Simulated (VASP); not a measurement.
# CoSn3 (Pm-3m) in VASP: further runs, part 2 of 3

VASP 6.6.1. Earlier steps stand in the parts before.

## Step 4: Single point, PBEsol, collinear spin, ferromagnetic start

Contents of INCAR:

```
SYSTEM = CoSn3
ALGO = Fast ; EDIFF = 1E-7
ENCUT = 520 ; GGA = PS
ISIF = 2 ; ISMEAR = 0
ISPIN = 2 ; LASPH = .True.
LCHARG = .False. ; LMAXMIX = 4
LORBIT = 11 ; LREAL = .False.
LWAVE = .False. ; MAGMOM = 0.02 0.02 0.02 1.62
NBANDS = 38 ; NELM = 150
NUPDOWN = 1.5 ; PREC = Accurate
SIGMA = 0.1
```

Contents of KPOINTS:

```
k-points
0
Gamma
  10 10 10
  0 0 0
```

Contents of POSCAR:

```
CoSn3
1.0
    4.3976643244      0.0000000000      0.0000000000
    0.0000000000      4.3976643244      0.0000000000
    0.0000000000      0.0000000000      4.3976643244
Sn Co
3 1
Direct
    0.0000000000      0.5000000000      0.5000000000
    0.5000000000      0.0000000000      0.5000000000
    0.5000000000      0.5000000000      0.0000000000
    0.0000000000      0.0000000000      0.0000000000
```

Potentials or basis: VASP PAW PBE potentials, release 64 (Sn_d, Co).

Started as:

```console
$ cat potpaw_PBE.64/Sn_d/POTCAR potpaw_PBE.64/Co/POTCAR > POTCAR
$ mpirun -np 1 vasp_std > vasp.out
```

OUTCAR:

```text
SYSTEM = CoSn3
   EDIFF = 1E-7
   ENCUT = 520
   GGA = PS
   ISIF = 2
   ISMEAR = 0
   ISPIN = 2
   LASPH = .True.
   LORBIT = 11
   LREAL = .False.
   NELM = 150
   NUPDOWN = 1.5
   PREC = Accurate

 ion  position               nearest neighbor table
   1  0.000  0.500  0.500-   2 3.11   3 3.11   4 3.11   3 3.11   4 3.11   2 3.11   4 3.11   4 3.11
                             2 3.11   3 3.11   3 3.11   2 3.11
   2  0.500  0.000  0.500-   1 3.11   3 3.11   4 3.11   3 3.11   4 3.11   1 3.11   3 3.11   3 3.11
                             1 3.11   4 3.11   4 3.11   1 3.11
   3  0.500  0.500  0.000-   1 3.11   2 3.11   4 3.11   1 3.11   2 3.11   2 3.11   4 3.11   2 3.11
                             1 3.11   4 3.11   1 3.11   4 3.11
   4  0.000  0.000  0.000-   1 3.11   2 3.11   3 3.11   1 3.11   2 3.11   1 3.11   3 3.11   1 3.11
                             2 3.11   3 3.11   2 3.11   3 3.11

  LATTYP: Found a simple cubic cell.
 ALAT       =     4.3976643244

  Lattice vectors:

 A1 = (   4.3976643244,   0.0000000000,   0.0000000000)
 A2 = (   0.0000000000,   4.3976643244,   0.0000000000)
 A3 = (   0.0000000000,   0.0000000000,   4.3976643244)

Analysis of symmetry for initial positions (statically):
=====================================================================
 Subroutine PRICEL returns:
 Original cell was already a primitive cell.

 Routine SETGRP: Setting up the symmetry group for a
 simple cubic supercell.

 Subroutine GETGRP returns: Found 48 space group operations
 (whereof 48 operations were pure point group operations)
 out of a pool of 48 trial point group operations.

The static configuration has the point symmetry O_h .

Analysis of symmetry for dynamics (positions and initial velocities):
=====================================================================
 Subroutine PRICEL returns:
 Original cell was already a primitive cell.

 Routine SETGRP: Setting up the symmetry group for a
 simple cubic supercell.

 Subroutine GETGRP returns: Found 48 space group operations
 (whereof 48 operations were pure point group operations)
 out of a pool of 48 trial point group operations.

The dynamic configuration has the point symmetry O_h .

Analysis of structural, dynamic, and magnetic symmetry:
=====================================================================
 Subroutine PRICEL returns:
 Original cell was already a primitive cell.

 Routine SETGRP: Setting up the symmetry group for a
 simple cubic supercell.

 Subroutine GETGRP returns: Found 48 space group operations
 (whereof 48 operations were pure point group operations)
 out of a pool of 48 trial point group operations.

The overall configuration has the point symmetry O_h .

 Subroutine INISYM returns: Found 48 space group operations
 (whereof 48 operations are pure point group operations),
 and found     1 'primitive' translations

----------------------------------------------------------------------------------------

                                     Primitive cell

  volume of cell :      85.0484

  direct lattice vectors                    reciprocal lattice vectors
     4.397664324  0.000000000  0.000000000     0.227393436  0.000000000  0.000000000
     0.000000000  4.397664324  0.000000000     0.000000000  0.227393436  0.000000000
     0.000000000  0.000000000  4.397664324     0.000000000  0.000000000  0.227393436

  length of vectors
     4.397664324  4.397664324  4.397664324     0.227393436  0.227393436  0.227393436

  position of ions in fractional coordinates (direct lattice)
[... 88 lines left out ...]
   NFREE  =      0    steps in history (QN), initial steepest desc. (CG)
   ISIF   =      2    stress and relaxation
   ISYM   =      2    0-nonsym 1-usesym 2-fastsym
   POTIM  = 0.5000    time-step for ionic-motion
   TEBEG  =    0.0;   TEEND  =   0.0 temperature during run
   PSTRESS=    0.0 pullay stress
   NELECT =      51.0000    total number of electrons
   NUPDOWN=       1.5000    fix difference up-down
   EMIN   =  10.00;   EMAX   =-10.00  energy-range for DOS
   EFERMI =   0.00;   METHOD = LEGACY
   ISMEAR =     0;   SIGMA  =   0.10  broadening in eV -4-tet -1-fermi 0-gaus
   EFERMI_NEDOS =   21; number of points for ismear=-14 and -15
   IALGO  =     68    algorithm
   IMIX   =      4    mixing-type and parameters
     AMIX     =   0.40;   BMIX     =  1.00
     AMIX_MAG =   1.60;   BMIX_MAG =  1.00
  volume/ion in A,a.u.               =      21.26       143.48
  Fermi-wavevector in a.u.,A,eV,Ry     =   1.380520  2.608805 25.930479  1.905836
  Thomas-Fermi vector in A             =   2.505390
   LORBIT       =     11    0 simple, 1 ext, 2 COOP (PROOUT), +10 PAW based schemes
   GGA     = PS    functional components
   LHFCALC =     F    Hartree Fock is set to
   AEXX    =    0.0000 exact exchange contribution
   IVDW    =     0    specifies the selected vdW correction
   LEPSILON=     F    determine dielectric tensor
   LRPA    =     F    only Hartree local field effects (RPA)
 spin polarized calculation
 RMM-DIIS sequential band-by-band and
 Gauss-broadening in eV      SIGMA  =   0.10
  energy-cutoff  :      520.00
  volume of cell :       85.05
 maximum number of plane-waves:      2320
 NGX is ok and might be reduce to    36
   NGX = 17   NGY = 17   NGZ = 17

 number of electron      50.9999991 magnetization       1.5000005

 Free energy of the ion-electron system (eV)
  ---------------------------------------------------
  ext. energy  EPLUGINS =         0.00000000
  ---------------------------------------------------
  free energy    TOTEN  =       -18.79096139 eV

  energy without entropy =      -18.77195413  energy(sigma->0) =      -18.78145776

 E-fermi :   9.2474     XC(G=0): -11.3181

 val. band max:        9.4221557235   @ k =   0.5000   0.0000   0.0000
 cond. band min:       9.2485445386   @ k =   0.4000   0.1000   0.0000
 fundamental gap:     -0.1736111849
 Fermi energy:         9.4240044795

 spin component 1

 k-point     1 :       0.0000    0.0000    0.0000
  band No.  band energies     occupation
      1     -12.3984      1.00000
      2     -12.3984      1.00000
      3     -12.3984      1.00000
      4     -12.3837      1.00000
      5     -12.2032      1.00000
      6     -12.2032      1.00000
[... 949 lines left out ...]
     36      18.6155      0.00000
     37      19.5033      0.00000

 [... further k-points ...]

 spin component 2

 k-point     1 :       0.0000    0.0000    0.0000
  band No.  band energies     occupation
      1     -12.3893      1.00000
      2     -12.3893      1.00000
      3     -12.3893      1.00000
      4     -12.3716      1.00000
      5     -12.1998      1.00000
      6     -12.1998      1.00000
[... 949 lines left out ...]
     36      18.7463      0.00000
     37      19.5322      0.00000

 [... further k-points ...]

 [bands above 37 left out]

------------------------ aborting loop because EDIFF is reached ----------------------------------------

  FORCE on cell =-STRESS in cart. coord.  units (eV):
  Direction    XX          YY          ZZ          XY          YZ          ZX
  --------------------------------------------------------------------------------------
  -------------------------------------------------------------------------------------
  Total        0.1725439      0.1725439      0.1725439      0.0000000      0.0000000     -0.0000000
  in kB        3.2504533      3.2504533      3.2504533      0.0000000      0.0000000     -0.0000000
  external PRESSURE =       3.2504533 kB  Pullay stress =       0.0000000 kB

 VOLUME and BASIS-vectors are now :
 -----------------------------------------------------------------------------
  energy-cutoff  :      520.00
  volume of cell :       85.05
      direct lattice vectors                 reciprocal lattice vectors
     4.397664324  0.000000000  0.000000000     0.227393436  0.000000000  0.000000000
     0.000000000  4.397664324  0.000000000     0.000000000  0.227393436  0.000000000
     0.000000000  0.000000000  4.397664324     0.000000000  0.000000000  0.227393436

 POSITION                                       TOTAL-FORCE (eV/Angst)
 -----------------------------------------------------------------------------------
      0.00000      2.19883      2.19883         0.000000      0.000000      0.000000
      2.19883      0.00000      2.19883         0.000000      0.000000      0.000000
      2.19883      2.19883      0.00000         0.000000      0.000000      0.000000
      0.00000      0.00000      0.00000         0.000000      0.000000      0.000000
 -----------------------------------------------------------------------------------
    total drift:                                0.000000      0.000000      0.000000

  FREE ENERGIE OF THE ION-ELECTRON SYSTEM (eV)
  ---------------------------------------------------
  free  energy   TOTEN  =       -18.7909613862 eV

  energy  without entropy=      -18.7719541305  energy(sigma->0) =      -18.78145776

 total charge

# of ion       s       p       d       tot
------------------------------------------
    1        1.253   1.006  10.014  12.273
    2        1.253   1.006  10.014  12.273
    3        1.253   1.006  10.014  12.273
    4        0.335   0.193   7.336   7.864
--------------------------------------------------
tot          4.094   3.212  37.377  44.683

 magnetization (x)

# of ion       s       p       d       tot
------------------------------------------
    1        0.021  -0.003  -0.000   0.018
    2        0.021  -0.003  -0.000   0.018
    3        0.021  -0.003  -0.000   0.018
    4        0.018   0.014   1.407   1.438
--------------------------------------------------
tot          0.080   0.005   1.406   1.492
```

OSZICAR:

```text
N       E                     dE             d eps       ncg     rms          rms(c)
DAV:   1     0.499053533467E+03    0.49905E+03   -0.23326E+04  8954   0.212E+03
DAV:   2     0.526569081529E+02   -0.44640E+03   -0.42966E+03  8512   0.536E+02
DAV:   3    -0.165951950958E+02   -0.69252E+02   -0.67393E+02  9308   0.178E+02
DAV:   4    -0.198596934604E+02   -0.32645E+01   -0.32494E+01  9884   0.421E+01
DAV:   5    -0.199751607395E+02   -0.11547E+00   -0.11545E+00 12072   0.722E+00    0.125E+01
RMM:   6    -0.327429187394E+02   -0.12768E+02   -0.37706E+01 10362   0.317E+01    0.357E+01
RMM:   7    -0.195438740321E+02    0.13199E+02   -0.11724E+01  9543   0.178E+01    0.780E+00
RMM:   8    -0.187829874998E+02    0.76089E+00   -0.13404E+00  9559   0.528E+00    0.188E+00
RMM:   9    -0.187903538968E+02   -0.73664E-02   -0.15751E-01  9766   0.216E+00    0.710E-01
RMM:  10    -0.187914653970E+02   -0.11115E-02   -0.24439E-02 11011   0.750E-01    0.388E-01
RMM:  11    -0.187909132371E+02    0.55216E-03   -0.39272E-03 13505   0.351E-01    0.190E-01
RMM:  12    -0.187910279680E+02   -0.11473E-03   -0.94108E-04 12712   0.155E-01    0.115E-01
RMM:  13    -0.187909731409E+02    0.54827E-04   -0.23940E-04 13621   0.806E-02    0.521E-02
RMM:  14    -0.187909614092E+02    0.11732E-04   -0.74561E-05 13185   0.433E-02    0.194E-02
RMM:  15    -0.187909628864E+02   -0.14772E-05   -0.22358E-05 14036   0.186E-02    0.136E-02
RMM:  16    -0.187909614409E+02    0.14455E-05   -0.32401E-06 11126   0.854E-03    0.400E-03
RMM:  17    -0.187909614448E+02   -0.39072E-08   -0.10351E-06 10129   0.460E-03    0.215E-03
RMM:  18    -0.187909613862E+02    0.58523E-07   -0.25027E-07  7202   0.274E-03
   1 F= -.18790961E+02 E0= -.18781458E+02  d E =-.190073E-01  mag=     1.5000
```

It took 7.4 min on 1 thread of Intel Xeon Platinum 8259CL at 2.50GHz (Skylake/Cascade Lake), shared host; peak memory 0.42 GiB.

What came out:

```
Free energy                                           : -18.7910 eV
Pressure                                              : 0.3 GPa
Net moment                                            : 1.50 μB per cell
Site moments                                          : Sn +0.02; Co +1.44 μB
Valence electrons inside the program's atomic spheres : Sn 12.27; Co 7.86
```

Caveat: the PAW data sets were made with another functional, which shifts forces and pressure a little; spin-orbit coupling is left out, which moves the levels of the heavy elements; the total moment is fixed, so each spin has its own Fermi level.

## Step 5: Single point, PBEsol

This run uses another cell than the first one, of 20.89 Å³/atom.

Contents of INCAR:

```
ALGO     = Fast           # electronic algorithm
EDIFF    = 1E-6           # SCF threshold, eV
ENCUT    = 520            # plane-wave cutoff, eV
GGA      = PS             # functional
ISIF     = 2              # what is computed and relaxed
ISMEAR   = 0              # smearing method
LASPH    = True           # aspherical terms in the spheres
LCHARG   = False          # write CHGCAR
LREAL    = False          # projectors in reciprocal space
LWAVE    = False          # write WAVECAR
NBANDS   = 34             # bands
NELM     = 100            # most SCF steps
PREC     = Accurate       # precision mode
SIGMA    = 0.1            # smearing width, eV
```

Contents of KPOINTS:

```
k-points
0
Gamma
  10 10 10
```

Contents of POSCAR:

```
CoSn3
1.0
    4.3721808189      0.0000000000      0.0000000000
    0.0000000000      4.3721808189      0.0000000000
    0.0000000000      0.0000000000      4.3721808189
Sn Co
3 1
Direct
    0.0000000000      0.5000000000      0.5000000000
    0.5000000000      0.0000000000      0.5000000000
    0.5000000000      0.5000000000      0.0000000000
    0.0000000000      0.0000000000      0.0000000000
```

Started as:

```console
$ cat potpaw_PBE.64/Sn_d/POTCAR potpaw_PBE.64/Co/POTCAR > POTCAR
$ mpirun -np 1 vasp_std > vasp.out
```

Run time: 89 s. Hardware: 1 thread of Intel Xeon 6975P-C (Granite Rapids), shared host; peak memory 0.29 GiB.

Results (log left out):

- Free energy: -18.7321 eV
- Pressure: -0.1 GPa
- Band gap on the k mesh: zero (an odd number of electrons rules out a gap without spin polarisation)

Levels at points of the mesh, in eV from the Fermi level:
| k point | band 21 | band 22 | band 23 | band 24 | band 25 | band 26 | band 27 | band 28 | band 29 | band 30 |
| --- | --- | --- | --- | --- | --- | --- | --- | --- | --- | --- |
| (0.00, 0.00, 0.00) | -3.57 | -0.69 | -0.69 | -0.69 | -0.10 | -0.10 | 0.19 | 3.24 | 3.24 | 3.24 |
| (0.50, 0.00, 0.00) | -1.79 | -0.73 | -0.68 | -0.31 | -0.31 | 0.25 | 0.25 | 0.48 | 0.71 | 2.16 |
| (0.50, 0.50, 0.00) | -1.55 | -0.81 | -0.58 | -0.54 | 0.17 | 0.46 | 1.34 | 1.34 | 2.07 | 2.07 |
| (0.50, 0.50, 0.50) | -4.38 | -4.38 | -1.01 | -0.47 | -0.47 | -0.17 | -0.17 | -0.17 | 7.69 | 7.69 |

Caveat: the PAW data sets were made with another functional, which shifts forces and pressure a little; spin-orbit coupling is left out, which moves the levels of the heavy elements; the run has no spin polarisation.

[end of part 2 of 3]
